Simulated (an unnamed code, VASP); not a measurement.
One calculation of SnO2, two programs

The input INCAR:

```
SYSTEM = SnO2
PREC = Accurate ; ENCUT = 520
EDIFF = 1E-7 ; ISMEAR = 0
SIGMA = 0.05 ; LREAL = .False.
LASPH = .True. ; NELM = 80
ALGO = Normal ; ISIF = 2
LWAVE = .False. ; LCHARG = .False.
GGA = PS ; NBANDS = 35
```

KPOINTS

```
Automatic mesh
0
Gamma
  6 6 8
  0 0 0
```

File POSCAR:

```
SnO2
1.0
    4.7687243422      0.0000000000      0.0000000000
    0.0000000000      4.7687243422      0.0000000000
    0.0000000000      0.0000000000      3.2113691866
Sn O
2 4
Direct
    0.0000000000      0.0000000000      0.0000000000
    0.5000000000      0.5000000000      0.5000000000
    0.2176265853      0.3949695495      0.0000000000
    0.2823734147      0.8949695495      0.5000000000
    0.7823734147      0.6050304505      0.0000000000
    0.7176265853      0.1050304505      0.5000000000
```

Input for the unnamed code:

```yaml
crystal:
  lattice:
    - [4.7687243422, 0.0, 0.0]
    - [0.0, 4.7687243422, 0.0]
    - [0.0, 0.0, 3.2113691866]
  atoms:
    - { symbol: Sn, position: [0.0, 0.0, 0.0] }
    - { symbol: Sn, position: [0.5, 0.5, 0.5] }
    - { symbol: O, position: [0.2176265853, 0.3949695495, 0.0] }
    - { symbol: O, position: [0.2823734147, 0.8949695495, 0.5] }
    - { symbol: O, position: [0.7823734147, 0.6050304505, 0.0] }
    - { symbol: O, position: [0.7176265853, 0.1050304505, 0.5] }
basis:
  ecutwfc: 520.0
kpoints:
  mp_grid: { grid: [6, 6, 8] }
hamiltonian:
  xc: pbesol
  pseudopotentials: { kind: paw, paw: { folder: soft_1 } }
scf:
  occupations: { method: gaussian, width: 0.05 }
output:
  forces: true
  stress: true
  eigenvalues: true
```

Change from the starting cell: mode 4 frozen in at -0.598 Å and mode 5 at +0.000 Å (largest displacements).

Alike in both runs: task single point; functional PBEsol; k mesh 6 × 6 × 8; occupations gaussian, width 0.05 eV; no spin polarisation.

|  | VASP | unnamed code |
| --- | --- | --- |
| version | VASP 6.6.1 | unnamed code |
| potentials or method | VASP PAW PBE potentials, release 64 (Sn_d, O) | scalar-relativistic, plane waves, PAW |
| plane-wave cutoff (eV) | 520 | 520 |
| valence electrons in the cell | 52 | 52 |

|  | VASP | unnamed code | unnamed code less VASP |
| --- | --- | --- | --- |
| gap on the k mesh at the Fermi level (eV) | 0.38 | 0.40 | +0.015 |
| least direct gap on the mesh (eV) | 0.39 | 0.40 | +0.015 |
| pressure (GPa) | -8.4 | -8.9 | -0.57 |
| traceless stress, the component that is largest in VASP (GPa) | -2.93 | -3.08 | -0.150 |
| rms of the force components (eV/Å) | 1.070 | 1.082 | +0.0120 |

VASP's potentials were made for PBE, not for PBEsol, and the unnamed code warns of the same on its side. Atom by atom the forces differ by 0.012 eV/Å (rms over components).

Time and hardware:

- unnamed code: 16 s of wall time on 2 threads of an Arm Neoverse N1, started by `dft run input.yaml --threads 2 --pin off --max-ram 4096MiB --backend cpu --events-out ev --progress --plain --runs-dir out`.

Each run was timed once on a host shared with other jobs, which can slow it. A time includes anything else that the run computed. The unnamed code was a development build.
